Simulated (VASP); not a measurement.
# HfO2 in VASP: a series of runs

Runs on HfO2. Level: PBE. Tasks: single point.

All numbers are computed with VASP 6.6.1; they aren't measurements. Logs are shortened: lines on timing, memory, paths and dates and some standing lists are left out, and cuts for length are marked.

### 1 The cell of the first run

Symmetry: Fm-3m, No. 225, cubic system. Conventional cell: a = 5.182 Å, b = 5.182 Å, c = 5.182 Å, α = 90.00°, β = 90.00°, γ = 90.00°. Hf (site symmetry m-3m) has 8 O at 2.24 Å within 3.0 Å. O (site symmetry -43m) has 4 Hf at 2.24 Å and 6 O at 2.59 Å within 3.0 Å.

### 2 Single point, PBE (11.60 Å³/atom)

INCAR

```
  PREC = Accurate
  ENCUT = 600
  EDIFF = 1E-6
  ISMEAR = -1
  SIGMA = 0.02
  LREAL = False
  LASPH = True
  NELM = 120
  ALGO = Normal
  ISIF = 2
  LWAVE = False
  LCHARG = False
  GGA = PE
  NBANDS = 18
  GGA_COMPAT = False
```

KPOINTS

```
Automatic mesh
0
Gamma
  10 10 10
```

POSCAR

```
HfO2
1.0
    0.0000000000      2.5911551753      2.5911551753
    2.5911551753      0.0000000000      2.5911551753
    2.5911551753      2.5911551753      0.0000000000
Hf O
1 2
Direct
    0.0000000000      0.0000000000      0.0000000000
    0.2500000000      0.2500000000      0.2500000000
    0.7500000000      0.7500000000      0.7500000000
```

Potentials or basis: VASP PAW PBE potentials, release 64 (Hf_pv, O).

Command:

```
cat potpaw_PBE.64/Hf_pv/POTCAR potpaw_PBE.64/O/POTCAR > POTCAR
mpirun -np 1 vasp_std > vasp.out
```

OUTCAR:

```text
PREC = Accurate
   ENCUT = 600
   EDIFF = 1E-6
   ISMEAR = -1
   LREAL = False
   LASPH = True
   NELM = 120
   ISIF = 2
   GGA = PE

 ion  position               nearest neighbor table
   1  0.000  0.000  0.000-   3 2.24   3 2.24   3 2.24   2 2.24   3 2.24   2 2.24   2 2.24   2 2.24

   2  0.250  0.250  0.250-   1 2.24   1 2.24   1 2.24   1 2.24
   3  0.750  0.750  0.750-   1 2.24   1 2.24   1 2.24   1 2.24

  LATTYP: Found a face centered cubic cell.
 ALAT       =     5.1823103506

  Lattice vectors:

 A1 = (   0.0000000000,   2.5911551753,   2.5911551753)
 A2 = (   2.5911551753,   0.0000000000,   2.5911551753)
 A3 = (   2.5911551753,   2.5911551753,   0.0000000000)

Analysis of symmetry for initial positions (statically):
=====================================================================
 Subroutine PRICEL returns:
 Original cell was already a primitive cell.

 Routine SETGRP: Setting up the symmetry group for a
 face centered cubic supercell.

 Subroutine GETGRP returns: Found 48 space group operations
 (whereof 48 operations were pure point group operations)
 out of a pool of 48 trial point group operations.

The static configuration has the point symmetry O_h .

Analysis of symmetry for dynamics (positions and initial velocities):
=====================================================================
 Subroutine PRICEL returns:
 Original cell was already a primitive cell.

 Routine SETGRP: Setting up the symmetry group for a
 face centered cubic supercell.

 Subroutine GETGRP returns: Found 48 space group operations
 (whereof 48 operations were pure point group operations)
 out of a pool of 48 trial point group operations.

The dynamic configuration has the point symmetry O_h .

 Subroutine INISYM returns: Found 48 space group operations
 (whereof 48 operations are pure point group operations),
 and found     1 'primitive' translations

----------------------------------------------------------------------------------------

                                     Primitive cell

  volume of cell :      34.7945

  direct lattice vectors                    reciprocal lattice vectors
     0.000000000  2.591155175  2.591155175    -0.192964128  0.192964128  0.192964128
     2.591155175  0.000000000  2.591155175     0.192964128 -0.192964128  0.192964128
     2.591155175  2.591155175  0.000000000     0.192964128  0.192964128 -0.192964128

  length of vectors
     3.664446791  3.664446791  3.664446791     0.334223674  0.334223674  0.334223674

  position of ions in fractional coordinates (direct lattice)
     0.000000000  0.000000000  0.000000000
     0.250000000  0.250000000  0.250000000
     0.750000000  0.750000000  0.750000000

  ion indices of the primitive-cell ions
   primitive index   ion index
                 1           1
                 2           2
                 3           3

----------------------------------------------------------------------------------------

 KPOINTS: Automatic mesh

Automatic generation of k-mesh.
 Grid dimensions read from file:
 generate k-points for:   10   10   10

 Generating k-lattice:

  Cartesian coordinates                     Fractional coordinates (reciprocal lattice)
    -0.019296413  0.019296413  0.019296413     0.100000000  0.000000000  0.000000000
     0.019296413 -0.019296413  0.019296413     0.000000000  0.100000000  0.000000000
     0.019296413  0.019296413 -0.019296413     0.000000000  0.000000000  0.100000000

  Length of vectors
     0.033422367  0.033422367  0.033422367

  Shift w.r.t. Gamma in fractional coordinates (k-lattice)
     0.000000000  0.000000000  0.000000000

 Subroutine IBZKPT returns following result:
 ===========================================

 Found     47 irreducible k-points:

 Following reciprocal coordinates:
            Coordinates               Weight
  0.000000  0.000000  0.000000      1.000000
  0.100000  0.000000  0.000000      8.000000
  0.200000  0.000000  0.000000      8.000000
  0.300000  0.000000  0.000000      8.000000
  0.400000  0.000000  0.000000      8.000000
  0.500000  0.000000  0.000000      4.000000
[... 16 lines left out ...]
  0.300000  0.300000  0.000000      6.000000
  0.400000  0.300000  0.000000     24.000000
 [... further k-points ...]
   k-points           NKPTS =     47   k-points in BZ     NKDIM =     47   number of bands    NBANDS=     18
   number of dos      NEDOS =    301   number of ions     NIONS =      3
   total plane-waves  NPLWV =  27000
   dimension x,y,z NGX =    30 NGY =   30 NGZ =   30
   dimension x,y,z NGXF=    60 NGYF=   60 NGZF=   60
   ions per type =               1   2
   NGX,Y,Z   is equivalent  to a cutoff of  13.61, 13.61, 13.61 a.u.
   NGXF,Y,Z  is equivalent  to a cutoff of  27.22, 27.22, 27.22 a.u.
 SYSTEM =  unknown system
   PREC   = accura    normal or accurate (medium, high low for compatibility)
   ISTART =      0    job   : 0-new  1-cont  2-samecut
   ICHARG =      2    charge: 1-file 2-atom 10-const
   ISPIN  =      1    spin polarized calculation?
   LNONCOLLINEAR =      F non collinear calculations
   LSORBIT =      F    spin-orbit coupling
   LASPH  =      T    aspherical Exc in radial PAW
   ENCUT  =  600.0 eV  44.10 Ry    6.64 a.u.   7.32  7.32  7.32*2*pi/ulx,y,z
   NELM   =    120;   NELMIN=  2; NELMDL= -5     # of ELM steps
   EDIFF  = 0.1E-05   stopping-criterion for ELM
   LREAL  =      F    real-space projection
   EDIFFG = 0.1E-04   stopping-criterion for IOM
   NSW    =      0    number of steps for IOM
   IBRION =     -1    ionic relax: 0-MD 1-quasi-New 2-CG
   NFREE  =      0    steps in history (QN), initial steepest desc. (CG)
   ISIF   =      2    stress and relaxation
   ISYM   =      2    0-nonsym 1-usesym 2-fastsym
   POTIM  = 0.5000    time-step for ionic-motion
   TEBEG  =    0.0;   TEEND  =   0.0 temperature during run
   PSTRESS=    0.0 pullay stress
   NELECT =      22.0000    total number of electrons
   NUPDOWN=      -1.0000    fix difference up-down
   EMIN   =  10.00;   EMAX   =-10.00  energy-range for DOS
   EFERMI =   0.00;   METHOD = LEGACY
   ISMEAR =    -1;   SIGMA  =   0.02  broadening in eV -4-tet -1-fermi 0-gaus
   EFERMI_NEDOS =   21; number of points for ismear=-14 and -15
   IALGO  =     38    algorithm
   IMIX   =      4    mixing-type and parameters
     AMIX     =   0.40;   BMIX     =  1.00
     AMIX_MAG =   1.60;   BMIX_MAG =  1.00
  volume/ion in A,a.u.               =      11.60        78.27
  Fermi-wavevector in a.u.,A,eV,Ry     =   1.405116  2.655285 26.862691  1.974352
  Thomas-Fermi vector in A             =   2.527610
   LORBIT       =      0    0 simple, 1 ext, 2 COOP (PROOUT), +10 PAW based schemes
   GGA     = PE    functional components
   LHFCALC =     F    Hartree Fock is set to
   AEXX    =    0.0000 exact exchange contribution
   IVDW    =     0    specifies the selected vdW correction
   LEPSILON=     F    determine dielectric tensor
   LRPA    =     F    only Hartree local field effects (RPA)
 non-spin polarized calculation
  energy-cutoff  :      600.00
  volume of cell :       34.79
 maximum number of plane-waves:      1211
 NGX is ok and might be reduce to    30
   NGX = 15   NGY = 15   NGZ = 15

 number of electron      21.9999999 magnetization

 Free energy of the ion-electron system (eV)
  ---------------------------------------------------
  ext. energy  EPLUGINS =         0.00000000
  ---------------------------------------------------
  free energy    TOTEN  =       -30.15516780 eV

  energy without entropy =      -30.15516780  energy(sigma->0) =      -30.15516780

 E-fermi :   4.2010     XC(G=0): -11.4905

 val. band max:        3.7296015732   @ k =   0.5000   0.5000   0.0000
 cond. band min:       7.3523930555   @ k =   0.5000   0.5000   0.0000
 fundamental gap:      3.6227914822
 Fermi energy:         4.2010102057

 k-point     1 :       0.0000    0.0000    0.0000
  band No.  band energies     occupation
      1     -26.2654      2.00000
      2     -26.2654      2.00000
      3     -26.2654      2.00000
      4     -14.6027      2.00000
      5     -11.8906      2.00000
      6      -1.2236      2.00000
[... 10 lines left out ...]
     17      13.3434      0.00000
     18      16.8352      0.00000

 k-point     2 :       0.1000    0.0000    0.0000
  band No.  band energies     occupation
      1     -26.2971      2.00000
      2     -26.2690      2.00000
      3     -26.2690      2.00000
      4     -14.4878      2.00000
      5     -11.9854      2.00000
      6      -1.1331      2.00000
[... 10 lines left out ...]
     17      13.1907      0.00000
     18      16.8119      0.00000

 k-point     3 :       0.2000    0.0000    0.0000
  band No.  band energies     occupation
      1     -26.3783      2.00000
      2     -26.2783      2.00000
      3     -26.2783      2.00000
      4     -14.1852      2.00000
      5     -12.2141      2.00000
      6      -0.8919      2.00000
[... 10 lines left out ...]
     17      12.8568      0.00000
     18      16.1708      0.00000

 k-point     4 :       0.3000    0.0000    0.0000
  band No.  band energies     occupation
      1     -26.4756      2.00000
      2     -26.2897      2.00000
      3     -26.2897      2.00000
      4     -13.8166      2.00000
      5     -12.4507      2.00000
      6      -0.5855      2.00000
[... 375 lines left out ...]
      4     -13.6568      2.00000
      5     -12.5470      2.00000
      6      -0.8743      2.00000
[... 10 lines left out ...]
     17      13.1848      0.00000
     18      16.0172      0.00000

 k-point    23 :       0.3000    0.3000    0.0000
  band No.  band energies     occupation
      1     -26.4892      2.00000
      2     -26.3252      2.00000
      3     -26.3252      2.00000
      4     -13.4719      2.00000
      5     -12.6627      2.00000
      6      -0.8279      2.00000
[... 10 lines left out ...]
     17      12.2340      0.00000
     18      16.6242      0.00000

 k-point    24 :       0.4000    0.3000    0.0000
  band No.  band energies     occupation
      1     -26.5314      2.00000
      2     -26.3477      2.00000
      3     -26.3358      2.00000
      4     -13.1940      2.00000
      5     -12.8031      2.00000
      6      -1.3714      2.00000
[... 10 lines left out ...]
     17      13.4561      0.00000
     18      16.6946      0.00000

 [... further k-points ...]

------------------------ aborting loop because EDIFF is reached ----------------------------------------

  FORCE on cell =-STRESS in cart. coord.  units (eV):
  Direction    XX          YY          ZZ          XY          YZ          ZX
  --------------------------------------------------------------------------------------
  -------------------------------------------------------------------------------------
  Total       -3.1201985     -3.1201985     -3.1201985      0.0000000     -0.0000000      0.0000000
  in kB     -143.6754446   -143.6754446   -143.6754446      0.0000000     -0.0000000      0.0000000
  external PRESSURE =    -143.6754446 kB  Pullay stress =       0.0000000 kB

 VOLUME and BASIS-vectors are now :
 -----------------------------------------------------------------------------
  energy-cutoff  :      600.00
  volume of cell :       34.79
      direct lattice vectors                 reciprocal lattice vectors
     0.000000000  2.591155175  2.591155175    -0.192964128  0.192964128  0.192964128
     2.591155175  0.000000000  2.591155175     0.192964128 -0.192964128  0.192964128
     2.591155175  2.591155175  0.000000000     0.192964128  0.192964128 -0.192964128

 POSITION                                       TOTAL-FORCE (eV/Angst)
 -----------------------------------------------------------------------------------
      0.00000      0.00000      0.00000         0.000000      0.000000      0.000000
      1.29558      1.29558      1.29558        -0.000000      0.000000     -0.000000
      3.88673      3.88673      3.88673        -0.000000     -0.000000      0.000000
 -----------------------------------------------------------------------------------
    total drift:                                0.000000     -0.000000      0.000000

  FREE ENERGIE OF THE ION-ELECTRON SYSTEM (eV)
  ---------------------------------------------------
  free  energy   TOTEN  =       -30.1551677990 eV

  energy  without entropy=      -30.1551677990  energy(sigma->0) =      -30.15516780
```

Run time: 53 s. Hardware: 1 thread of AMD EPYC (Zen 3), shared host; peak memory 0.16 GiB.

What came out:

```
Free energy            : -30.1552 eV
Pressure               : -14.4 GPa
Band gap on the k mesh : 3.62 eV
```

Levels at points of the mesh, in eV from the valence-band top:
```csv
k point,band 8,band 9,band 10,band 11,band 12,band 13,band 14,band 15
"(0.00, 0.00, 0.00)",-4.95,-0.58,-0.58,-0.58,3.71,3.71,5.31,9.61
"(0.50, 0.00, 0.00)",-2.95,-2.58,-1.75,-1.75,4.36,4.36,6.38,8.69
"(0.50, 0.50, 0.00)",-3.31,-1.42,-1.42,0.00,3.62,5.15,6.05,7.59
```

Caveat: the cell stands under tension; spin-orbit coupling is left out, which moves the levels of the heavy elements. A k mesh can miss the band edges.

### 3 Single point, PBE (z stretched by -2 %, then relaxed in part)

INCAR

```
SYSTEM = HfO2
PREC     = Accurate       ! precision mode
ENCUT    = 600            ! plane-wave cutoff, eV
EDIFF    = 1E-6           ! SCF threshold, eV
ISMEAR   = -1             ! smearing method
SIGMA    = 0.02           ! smearing width, eV
LREAL    = .FALSE.        ! projectors in reciprocal space
LASPH    = .TRUE.         ! aspherical terms in the spheres
NELM     = 120            ! most SCF steps
ALGO     = Normal         ! electronic algorithm
ISIF     = 2              ! what is computed and relaxed
LWAVE    = .FALSE.        ! write WAVECAR
LCHARG   = .FALSE.        ! write CHGCAR
GGA      = PE             ! functional
NBANDS   = 18             ! bands
GGA_COMPAT= .FALSE.
```

KPOINTS

```
regular mesh
0
G
  10 10 10
  0 0 0
```

POSCAR

```
HfO2
1.0
    0.0000000000      2.5575000000      2.5063500000
    2.5575000000      0.0000000000      2.5063500000
    2.5575000000      2.5575000000      0.0000000000
Hf O
1 2
Direct
    0.0000000000      0.0000000000      0.0000000000
    0.2500000000      0.2500000000      0.2500000000
    0.7500000000      0.7500000000      0.7500000000
```

Potentials or basis: VASP PAW PBE potentials, release 64 (Hf_pv, O).

Command:

```
cat potpaw_PBE.64/Hf_pv/POTCAR potpaw_PBE.64/O/POTCAR > POTCAR
mpirun -np 1 vasp_std > vasp.out
```

Wall time 1.8 min (1 thread of Intel Xeon 8481C, shared host); peak memory 0.22 GiB.

Results (log left out):

```
Free energy            : -30.2404 eV
Pressure               : -1.4 GPa
Band gap on the k mesh : 3.61 eV (least direct gap 3.63 eV)
```

Stress tensor (GPa, compression positive):
```
-4.56  0.00  0.00
 0.00 -4.56  0.00
 0.00  0.00  4.81
```

Levels at points of the mesh, in eV from the valence-band top:
```tsv
k point	band 9	band 10	band 11	band 12	band 13	band 14
(0.00, 0.00, 0.00)	-0.84	-0.84	-0.57	3.61	3.80	5.66
(0.50, 0.00, 0.00)	-2.86	-1.99	-1.96	4.39	4.48	6.77
(0.50, 0.50, 0.00)	-1.72	-1.72	0.00	3.63	5.32	6.63
(0.50, 0.00, 0.50)	-1.81	-1.45	-0.22	3.62	5.33	6.32
```

Caveat: the cell differs from its parent crystal (z stretched by -2 %, then relaxed in part); the stress differs along the axes, from -5 to 5 GPa; spin-orbit coupling is left out, which moves the levels of the heavy elements. A k mesh can miss the band edges.

### 4 Single point, PBE (10.93 Å³/atom)

This run uses another cell than the first one, of 10.93 Å³/atom.

INCAR

```
SYSTEM = HfO2
PREC = Accurate
ENCUT = 600
EDIFF = 1E-6
ISMEAR = -1
SIGMA = 0.02
LREAL = .FALSE.
LASPH = .TRUE.
NELM = 120
ALGO = Normal
ISIF = 2
LWAVE = .FALSE.
LCHARG = .TRUE.
GGA = PE
LELF = .TRUE.
LVHAR = .TRUE.
NBANDS = 18
GGA_COMPAT = .FALSE.
```

KPOINTS

```
Automatic mesh
0
G
  10 10 10
  0 0 0
```

POSCAR

```
HfO2
1.0
    0.0000000000      2.5403350533      2.5403350533
    2.5403350533      0.0000000000      2.5403350533
    2.5403350533      2.5403350533      0.0000000000
Hf O
1 2
Direct
    0.0000000000      0.0000000000      0.0000000000
    0.2500000000      0.2500000000      0.2500000000
    0.7500000000      0.7500000000      0.7500000000
```

Command:

```
cat potpaw_PBE.64/Hf_pv/POTCAR potpaw_PBE.64/O/POTCAR > POTCAR
mpirun -np 1 vasp_std > vasp.out
```

Run time: 27 s. Hardware: 1 thread of Intel Xeon 8481C, shared host; peak memory 0.19 GiB.

The run converged. Its results:

| Property | Result |
| --- | --- |
| Free energy | -30.2533 eV |
| Pressure | -1.5 GPa |
| Band gap on the k mesh | 3.79 eV |

Levels at points of the mesh, in eV from the valence-band top:
| k point | band 7 | band 8 | band 9 | band 10 | band 11 | band 12 | band 13 | band 14 | band 15 | band 16 |
| --- | --- | --- | --- | --- | --- | --- | --- | --- | --- | --- |
| (0.00, 0.00, 0.00) | -5.30 | -5.30 | -0.60 | -0.60 | -0.60 | 3.87 | 3.87 | 5.79 | 10.34 | 10.34 |
| (0.50, 0.00, 0.00) | -4.27 | -3.03 | -2.71 | -1.82 | -1.82 | 4.59 | 4.59 | 6.93 | 9.05 | 9.31 |
| (0.50, 0.50, 0.00) | -3.45 | -3.45 | -1.52 | -1.52 | 0.00 | 3.79 | 5.47 | 6.58 | 8.11 | 8.11 |

Caveat: spin-orbit coupling is left out, which moves the levels of the heavy elements. A k mesh can miss the band edges.

### 5 Single point, PBE (z stretched by +3 %, then relaxed in part)

INCAR

```
  ALGO = Normal
  EDIFF = 1E-6
  ENCUT = 600
  GGA = PE
  GGA_COMPAT = False
  ISIF = 2
  ISMEAR = -1
  LASPH = True
  LCHARG = False
  LREAL = False
  LWAVE = False
  NBANDS = 18
  NELM = 120
  PREC = Accurate
  SIGMA = 0.02
```

KPOINTS

```
k-points
0
Gamma
  10 10 10
```

POSCAR

```
HfO2
1.0
    0.0000000000      2.5575000000      2.6342250000
    2.5575000000      0.0000000000      2.6342250000
    2.5575000000      2.5575000000      0.0000000000
Hf O
1 2
Direct
    0.0000000000      0.0000000000      0.0000000000
    0.2500000000      0.2500000000      0.2500000000
    0.7500000000      0.7500000000      0.7500000000
```

Command:

```
cat potpaw_PBE.64/Hf_pv/POTCAR potpaw_PBE.64/O/POTCAR > POTCAR
mpirun -np 1 vasp_std > vasp.out
```

Run time: 78 s. Hardware: 1 thread of Intel Xeon 8481C, shared host; peak memory 0.22 GiB.

It converged, with:

```
Free energy            : -30.1550 eV
Pressure               : -12.4 GPa
Band gap on the k mesh : 3.44 eV (least direct gap 3.50 eV)
```

Stress tensor (GPa, compression positive):
```
 -8.13   0.00   0.00
  0.00  -8.13   0.00
  0.00   0.00 -21.07
```

Levels at points of the mesh, in eV from the valence-band top:
| k point | band 9 | band 10 | band 11 | band 12 | band 13 | band 14 |
| --- | --- | --- | --- | --- | --- | --- |
| (0.00, 0.00, 0.00) | -0.93 | -0.56 | -0.56 | 3.44 | 3.77 | 5.33 |
| (0.50, 0.00, 0.00) | -2.71 | -1.89 | -1.84 | 4.23 | 4.35 | 6.34 |
| (0.50, 0.50, 0.00) | -1.45 | -1.45 | -0.30 | 3.54 | 5.09 | 5.74 |
| (0.50, 0.00, 0.50) | -1.83 | -1.33 | 0.00 | 3.50 | 5.12 | 6.16 |

Caveat: the cell differs from its parent crystal (z stretched by +3 %, then relaxed in part); the stress differs along the axes, from -21 to -8 GPa; spin-orbit coupling is left out, which moves the levels of the heavy elements. A k mesh can miss the band edges.

### 6 The runs side by side

| cell | gap on the mesh (eV) | pressure (GPa) |
| --- | --- | --- |
| a = 3.664 Å, angles 60.0°, 3 atoms | 3.62 | -14.4 |
| a = 3.581, b = 3.581, c = 3.617 Å, angles 59.7, 59.7, 60.7°, 3 atoms | 3.61 | -1.4 |
| a = 3.593 Å, angles 60.0°, 3 atoms | 3.79 | -1.5 |
| a = 3.672, b = 3.672, c = 3.617 Å, angles 60.5, 60.5, 59.0°, 3 atoms | 3.44 | -12.4 |

Alike in all rows: task single point; level PBE; potentials or basis VASP PAW PBE potentials, release 64 (Hf_pv, O); no spin polarisation; k mesh 10 × 10 × 10; cutoff (eV) 600; smearing fermi-dirac 0.02 eV.

Caveats: spin-orbit coupling is left out, which moves the levels of the heavy elements; the cell stands under tension (at least some runs); the stress differs along the axes, from -5 to 5 GPa (at least some runs); the stress differs along the axes, from -21 to -8 GPa (at least some runs).

Total energies depend on the potentials used, so only differences within one code and one set of settings carry meaning.
